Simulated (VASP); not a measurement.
# NaI in VASP: single point with PBE

Aim: the single point of NaI with PBE.

All numbers are computed with VASP 6.6.1; they aren't measurements. Logs are shortened: lines on timing, memory, paths and dates and some standing lists are left out, and cuts for length are marked.

## 1. The cell of the first run

The cell holds a slab with vacuum, 2 atoms: a = 5.196 Å, b = 5.196 Å, c = 24.600 Å, α = 90.00°, β = 90.00°, γ = 120.00°.

## 2. Single point, PBE

Contents of INCAR:

```
SYSTEM = NaI
PREC = Accurate ; ENCUT = 400
EDIFF = 1E-6 ; ISMEAR = 0
SIGMA = 0.01 ; LREAL = .False.
LASPH = .True. ; NELM = 120
ALGO = Normal ; ISIF = 2
LWAVE = .False. ; LCHARG = .True.
LDIPOL = .True. ; IDIPOL = 3
DIPOL = 0.5 0.5 0.333 ; GGA = PE
LELF = .True. ; LVHAR = .True.
LVACPOTAV = .True. ; NBANDS = 14
GGA_COMPAT = .False. ; NELMDL = -8
```

Contents of KPOINTS:

```
regular mesh
0
Gamma
  6 6 1
  0 0 0
```

Contents of POSCAR:

```
NaI
1.0
    5.1955878996      0.0000000000      0.0000000000
   -2.5977939498      4.4995111086      0.0000000000
    0.0000000000      0.0000000000     24.6000000000
Na I
1 1
Direct
    0.3333333333      0.6666666667      0.3331577076
    0.6666666667      0.3333333333      0.3335089591
```

Potentials or basis: VASP PAW PBE potentials, release 64 (Na_pv, I).

Run with:

```
> cat potpaw_PBE.64/Na_pv/POTCAR potpaw_PBE.64/I/POTCAR > POTCAR
> mpirun -np 1 vasp_std > vasp.out
```

OUTCAR:

```text
SYSTEM = NaI
   PREC = Accurate
   ENCUT = 400
   EDIFF = 1E-6
   ISMEAR = 0
   LREAL = .False.
   LASPH = .True.
   NELM = 120
   ISIF = 2
   GGA = PE
   NELMDL = -8

 ion  position               nearest neighbor table
   1  0.333  0.667  0.333-   2 3.00   2 3.00   2 3.00
   2  0.667  0.333  0.334-   1 3.00   1 3.00   1 3.00

  LATTYP: Found a hexagonal cell.
 ALAT       =     5.1955878996
 C/A-ratio  =     4.7347866065

  Lattice vectors:

 A1 = (   5.1955878996,   0.0000000000,   0.0000000000)
 A2 = (  -2.5977939498,   4.4995111086,   0.0000000000)
 A3 = (   0.0000000000,   0.0000000000,  24.6000000000)

Analysis of symmetry for initial positions (statically):
=====================================================================
 Subroutine PRICEL returns:
 Original cell was already a primitive cell.

 Routine SETGRP: Setting up the symmetry group for a
 hexagonal supercell.

 Subroutine GETGRP returns: Found  6 space group operations
 (whereof  6 operations were pure point group operations)
 out of a pool of 24 trial point group operations.

The static configuration has the point symmetry C_3v.

Analysis of symmetry for dynamics (positions and initial velocities):
=====================================================================
 Subroutine PRICEL returns:
 Original cell was already a primitive cell.

 Routine SETGRP: Setting up the symmetry group for a
 hexagonal supercell.

 Subroutine GETGRP returns: Found  6 space group operations
 (whereof  6 operations were pure point group operations)
 out of a pool of 24 trial point group operations.

The dynamic configuration has the point symmetry C_3v.

 Subroutine INISYM returns: Found  6 space group operations
 (whereof  6 operations are pure point group operations),
 and found     1 'primitive' translations

----------------------------------------------------------------------------------------

                                     Primitive cell

  volume of cell :     575.0891

  direct lattice vectors                    reciprocal lattice vectors
     5.195587900  0.000000000  0.000000000     0.192471000  0.111123184  0.000000000
    -2.597793950  4.499511109  0.000000000     0.000000000  0.222246368  0.000000000
     0.000000000  0.000000000 24.600000000     0.000000000  0.000000000  0.040650407

  length of vectors
     5.195587900  5.195587900 24.600000000     0.222246368  0.222246368  0.040650407

  position of ions in fractional coordinates (direct lattice)
     0.333333333  0.666666667  0.333157708
     0.666666667  0.333333333  0.333508959

  ion indices of the primitive-cell ions
   primitive index   ion index
                 1           1
                 2           2

----------------------------------------------------------------------------------------

 KPOINTS: regular mesh

Automatic generation of k-mesh.
 Grid dimensions read from file:
 generate k-points for:    6    6    1

 Generating k-lattice:

  Cartesian coordinates                     Fractional coordinates (reciprocal lattice)
     0.032078500  0.018520531  0.000000000     0.166666667  0.000000000  0.000000000
     0.000000000  0.037041061  0.000000000     0.000000000  0.166666667  0.000000000
     0.000000000  0.000000000  0.040650407     0.000000000  0.000000000  1.000000000

  Length of vectors
     0.037041061  0.037041061  0.040650407

  Shift w.r.t. Gamma in fractional coordinates (k-lattice)
     0.000000000  0.000000000  0.000000000

 Subroutine IBZKPT returns following result:
 ===========================================

 Found      7 irreducible k-points:

 Following reciprocal coordinates:
            Coordinates               Weight
  0.000000  0.000000  0.000000      1.000000
  0.166667  0.000000  0.000000      6.000000
  0.333333  0.000000  0.000000      6.000000
  0.500000  0.000000  0.000000      3.000000
  0.166667  0.166667  0.000000      6.000000
  0.333333  0.166667  0.000000     12.000000
  0.333333  0.333333  0.000000      2.000000
   k-points           NKPTS =      7   k-points in BZ     NKDIM =      7   number of bands    NBANDS=     14
   number of dos      NEDOS =    301   number of ions     NIONS =      2
   total plane-waves  NPLWV = 207360
   dimension x,y,z NGX =    36 NGY =   36 NGZ =  160
   dimension x,y,z NGXF=    72 NGYF=   72 NGZF=  320
   ions per type =               1   1
   NGX,Y,Z   is equivalent  to a cutoff of  11.52, 11.52, 10.81 a.u.
   NGXF,Y,Z  is equivalent  to a cutoff of  23.04, 23.04, 21.63 a.u.
 SYSTEM =  NaI
   PREC   = accura    normal or accurate (medium, high low for compatibility)
   ISTART =      0    job   : 0-new  1-cont  2-samecut
   ICHARG =      2    charge: 1-file 2-atom 10-const
   ISPIN  =      1    spin polarized calculation?
   LNONCOLLINEAR =      F non collinear calculations
   LSORBIT =      F    spin-orbit coupling
   LASPH  =      T    aspherical Exc in radial PAW
   ENCUT  =  400.0 eV  29.40 Ry    5.42 a.u.   8.47  8.47 40.12*2*pi/ulx,y,z
   NELM   =    120;   NELMIN=  2; NELMDL= -8     # of ELM steps
   EDIFF  = 0.1E-05   stopping-criterion for ELM
   LREAL  =      F    real-space projection
   EDIFFG = 0.1E-04   stopping-criterion for IOM
   NSW    =      0    number of steps for IOM
   IBRION =     -1    ionic relax: 0-MD 1-quasi-New 2-CG
   NFREE  =      0    steps in history (QN), initial steepest desc. (CG)
   ISIF   =      2    stress and relaxation
   ISYM   =      2    0-nonsym 1-usesym 2-fastsym
   POTIM  = 0.5000    time-step for ionic-motion
   TEBEG  =    0.0;   TEEND  =   0.0 temperature during run
   PSTRESS=    0.0 pullay stress
   NELECT =      14.0000    total number of electrons
   NUPDOWN=      -1.0000    fix difference up-down
   EMIN   =  10.00;   EMAX   =-10.00  energy-range for DOS
   EFERMI =   0.00;   METHOD = LEGACY
   ISMEAR =     0;   SIGMA  =   0.01  broadening in eV -4-tet -1-fermi 0-gaus
   EFERMI_NEDOS =   21; number of points for ismear=-14 and -15
   IALGO  =     38    algorithm
   IMIX   =      4    mixing-type and parameters
     AMIX     =   0.40;   BMIX     =  1.00
     AMIX_MAG =   1.60;   BMIX_MAG =  1.00
  volume/ion in A,a.u.               =     287.54      1940.45
  Fermi-wavevector in a.u.,A,eV,Ry     =   0.474467  0.896612  3.062926  0.225119
  Thomas-Fermi vector in A             =   1.468780
   LORBIT       =      0    0 simple, 1 ext, 2 COOP (PROOUT), +10 PAW based schemes
   GGA     = PE    functional components
   LHFCALC =     F    Hartree Fock is set to
   AEXX    =    0.0000 exact exchange contribution
   IVDW    =     0    specifies the selected vdW correction
   LEPSILON=     F    determine dielectric tensor
   LRPA    =     F    only Hartree local field effects (RPA)
 non-spin polarized calculation
 Gauss-broadening in eV      SIGMA  =   0.01
  energy-cutoff  :      400.00
  volume of cell :      575.09
 maximum number of plane-waves:     10575
 NGX is ok and might be reduce to    36
   NGX = 17   NGY = 17   NGZ = 81

 dipolmoment           0.000000      0.000000     -0.000000 electrons x Angstroem

 number of electron      13.9999980 magnetization

 dipolmoment           0.000000      0.000000      0.002907 electrons x Angstroem

 Free energy of the ion-electron system (eV)
  ---------------------------------------------------
  ext. energy  EPLUGINS =         0.00000000
  ---------------------------------------------------
  free energy    TOTEN  =        -5.07981500 eV

  energy without entropy =       -5.07981500  energy(sigma->0) =       -5.07981500

 E-fermi :  -5.2206     XC(G=0):  -1.3625

 val. band max:       -5.3346026061   @ k =   0.3333   0.3333   0.0000
 cond. band min:      -1.2510952742   @ k =   0.0000   0.0000   0.0000
 fundamental gap:      4.0835073319
 Fermi energy:        -5.2206416734

 k-point     1 :       0.0000    0.0000    0.0000
  band No.  band energies     occupation
      1     -27.7678      2.00000
      2     -27.7174      2.00000
      3     -27.7174      2.00000
      4     -15.5886      2.00000
      5      -5.5307      2.00000
      6      -5.5222      2.00000
      7      -5.5222      2.00000
      8      -1.2511      0.00000
      9       0.4241      0.00000
     10       0.6818      0.00000
     11       1.0240      0.00000
     12       1.2997      0.00000
     13       2.0480      0.00000
     14       2.3357      0.00000

 k-point     2 :       0.1667    0.0000    0.0000
  band No.  band energies     occupation
      1     -27.7678      2.00000
      2     -27.7178      2.00000
      3     -27.7174      2.00000
      4     -15.5707      2.00000
      5      -5.7616      2.00000
      6      -5.5620      2.00000
      7      -5.4893      2.00000
      8      -0.8244      0.00000
      9       0.5213      0.00000
     10       0.9116      0.00000
     11       1.2513      0.00000
     12       1.4475      0.00000
     13       1.8766      0.00000
     14       2.2694      0.00000

 k-point     3 :       0.3333    0.0000    0.0000
  band No.  band energies     occupation
      1     -27.7678      2.00000
      2     -27.7188      2.00000
      3     -27.7176      2.00000
      4     -15.5343      2.00000
      5      -6.1581      2.00000
      6      -5.6381      2.00000
      7      -5.4025      2.00000
      8      -0.0631      0.00000
      9       0.6644      0.00000
     10       1.2481      0.00000
     11       1.6639      0.00000
     12       1.8648      0.00000
     13       2.1127      0.00000
     14       2.5295      0.00000

 k-point     4 :       0.5000    0.0000    0.0000
  band No.  band energies     occupation
      1     -27.7678      2.00000
      2     -27.7192      2.00000
      3     -27.7176      2.00000
      4     -15.5159      2.00000
      5      -6.3291      2.00000
      6      -5.6747      2.00000
      7      -5.3570      2.00000
      8       0.1872      0.00000
      9       0.6812      0.00000
     10       1.6369      0.00000
     11       2.0872      0.00000
     12       2.2394      0.00000
     13       2.6754      0.00000
     14       2.7261      0.00000

 k-point     5 :       0.1667    0.1667    0.0000
  band No.  band energies     occupation
      1     -27.7678      2.00000
      2     -27.7185      2.00000
      3     -27.7176      2.00000
      4     -15.5435      2.00000
      5      -6.0287      2.00000
      6      -5.6674      2.00000
      7      -5.4248      2.00000
      8      -0.1727      0.00000
      9       0.6528      0.00000
     10       1.3446      0.00000
     11       1.4796      0.00000
     12       1.7084      0.00000
     13       1.7440      0.00000
     14       2.5684      0.00000

 k-point     6 :       0.3333    0.1667    0.0000
  band No.  band energies     occupation
      1     -27.7678      2.00000
      2     -27.7191      2.00000
      3     -27.7178      2.00000
      4     -15.5160      2.00000
      5      -6.2382      2.00000
      6      -5.7974      2.00000
      7      -5.3574      2.00000
      8       0.5306      0.00000
      9       0.7816      0.00000
     10       1.4293      0.00000
     11       2.0901      0.00000
     12       2.1929      0.00000
     13       2.4217      0.00000
     14       2.5016      0.00000

 k-point     7 :       0.3333    0.3333    0.0000
  band No.  band energies     occupation
      1     -27.7678      2.00000
      2     -27.7192      2.00000
      3     -27.7180      2.00000
      4     -15.5068      2.00000
      5      -6.1546      2.00000
      6      -6.0137      2.00000
      7      -5.3346      2.00000
      8       1.0263      0.00000
      9       1.2141      0.00000
     10       1.5722      0.00000
     11       1.6669      0.00000
     12       2.0467      0.00000
     13       2.9858      0.00000
     14       3.1930      0.00000

------------------------ aborting loop because EDIFF is reached ----------------------------------------

  FORCE on cell =-STRESS in cart. coord.  units (eV):
  Direction    XX          YY          ZZ          XY          YZ          ZX
  --------------------------------------------------------------------------------------
  -------------------------------------------------------------------------------------
  Total        0.0299068      0.0299068     -0.0465831     -0.0000000      0.0000000      0.0000000
  in kB        0.0833193      0.0833193     -0.1297788     -0.0000000      0.0000000      0.0000000
  external PRESSURE =       0.0122866 kB  Pullay stress =       0.0000000 kB

 VOLUME and BASIS-vectors are now :
 -----------------------------------------------------------------------------
  energy-cutoff  :      400.00
  volume of cell :      575.09
      direct lattice vectors                 reciprocal lattice vectors
     5.195587900  0.000000000  0.000000000     0.192471000  0.111123184  0.000000000
    -2.597793950  4.499511109  0.000000000     0.000000000  0.222246368  0.000000000
     0.000000000  0.000000000 24.600000000     0.000000000  0.000000000  0.040650407

 POSITION                                       TOTAL-FORCE (eV/Angst)
 -----------------------------------------------------------------------------------
     -0.00000      2.99967      8.19568         0.000000     -0.000000      0.002429
      2.59779      1.49984      8.20432        -0.000000      0.000000     -0.002429
 -----------------------------------------------------------------------------------
    total drift:                                0.000001     -0.000000     -0.000126

  FREE ENERGIE OF THE ION-ELECTRON SYSTEM (eV)
  ---------------------------------------------------
  free  energy   TOTEN  =        -5.0798150014 eV

  energy  without entropy=       -5.0798150014  energy(sigma->0) =       -5.07981500

 vacuum level on the upper side and lower side of the slab         0.804         0.782
```

Wall time 2.1 min (1 thread of Intel Xeon (Emerald Rapids), shared host); peak memory 0.46 GiB.

What came out:

```yaml
Free_energy: -5.0798 eV
Band_gap_on_the_k_mesh: 4.08 eV (least direct gap 4.27 eV)
```

Forces in eV/Å, atoms in the order of the input:
```
Na   0.000  0.000  0.002
I    0.000  0.000 -0.002
```

Levels at points of the mesh, in eV from the valence-band top:
| k point | band 3 | band 4 | band 5 | band 6 | band 7 | band 8 | band 9 | band 10 | band 11 | band 12 |
| --- | --- | --- | --- | --- | --- | --- | --- | --- | --- | --- |
| (0.00, 0.00, 0.00) | -22.38 | -10.25 | -0.20 | -0.19 | -0.19 | 4.08 | 5.76 | 6.02 | 6.36 | 6.63 |
| (0.50, 0.00, 0.00) | -22.38 | -10.18 | -0.99 | -0.34 | -0.02 | 5.52 | 6.02 | 6.97 | 7.42 | 7.57 |

Caveat: spin-orbit coupling is left out, which moves the levels of the heavy elements.
